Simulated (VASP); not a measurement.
**HfO2: single point with r2SCAN**

The system is HfO2.

```xyz
3
Lattice="0.0000 2.5292 2.5292 2.5292 0.0000 2.5292 2.5292 2.5292 0.0000" Properties=species:S:1:pos:R:3 pbc="T T T"
Hf    0.0000    0.0000    0.0000
O     1.2646    1.2646    1.2646
O     3.7938    3.7938    3.7938
```

```yaml
Program: VASP 6.6.1
Task: single point
Functional: r2SCAN
Potentials_or_basis: VASP PAW PBE potentials, release 64 (Hf_pv, O)
Cutoff: 520 eV
k_mesh: 8 × 8 × 8
Occupations: gaussian, width 0.01 eV
Spin: non-collinear spin, zero start, spin-orbit coupling
Starting_moments: "[[0.0, 0.0, 0.0], [0.0, 0.0, 0.0], [0.0, 0.0, 0.0]] μB"
```

```json
{"Pressure": "-3.8 GPa", "Net moment": "0.00 μB per cell", "Valence electrons inside the program's atomic spheres": "Hf 8.25; O 5.15"}
```

Moments on the atoms (μB; x, y, z):
```
Hf  0.00 0.00 0.00
O   0.00 0.00 0.00
O   0.00 0.00 0.00
```

Wall time 6.6 min on 1 thread of AMD EPYC 9R45 96-Core Processor (Zen 5), on a shared host, peak memory 0.28 GiB.

Caveat: the cell stands under tension; the PAW data sets were made with another functional, which shifts forces and pressure a little.
